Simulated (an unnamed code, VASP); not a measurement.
One calculation of Na, two programs

```xyz
1
Lattice="-2.1410 2.1410 2.1410 2.1410 -2.1410 2.1410 2.1410 2.1410 -2.1410" Properties=species:S:1:pos:R:3 pbc="T T T"
Na    0.0000    0.0000    0.0000
```

Alike in both runs: task relaxation of cell and atoms; functional LDA; k mesh 12 × 12 × 12; occupations fermi-dirac, width 0.1 eV; no spin polarisation.

|  | VASP | unnamed code |
| --- | --- | --- |
| version | VASP 6.6.1 | unnamed code |
| potentials or method | VASP PAW LDA potentials, release 64 (Na_pv) | PAW with the unnamed code's default frozen-core files, scalar-relativistic |
| plane-wave cutoff (eV) | 500 | 420 |
| valence electrons in the cell | 7 | 9 |

```tsv
	VASP	unnamed code	unnamed code less VASP
relaxed volume (Å³/atom)	33.33	33.46	+0.126
relaxed cell length with the largest relative difference (Å)	3.511	3.516	+0.0044
```

LDA's correlation is that of Perdew and Zunger in VASP and of Perdew and Wang (1992) in the unnamed code. VASP's potentials hold 7 valence electrons a cell and the unnamed code's 9, so a difference there can come from the potentials and not from the codes.

Noted on VASP's run: the volume moved by over 15 %.

Cost of the runs:

|  | VASP | unnamed code |
| --- | --- | --- |
| wall time | not given | 5.6 s |
| run on | 1 core | 1 thread |
| processor | Intel Xeon 8259CL | Arm Neoverse V2 |
| launch command | `mpirun -np 1 vasp_std > vasp.out` | `dft run input.yaml --threads 1 --pin off --max-ram 3072MiB --backend cpu --events-out ev --progress --plain --runs-dir out` |

Each time is that of a single run on a host shared with other jobs, which can slow it. The unnamed code's time covers its whole relaxation, of 5 steps. The unnamed code was a development build. These times show the scale of the cost.
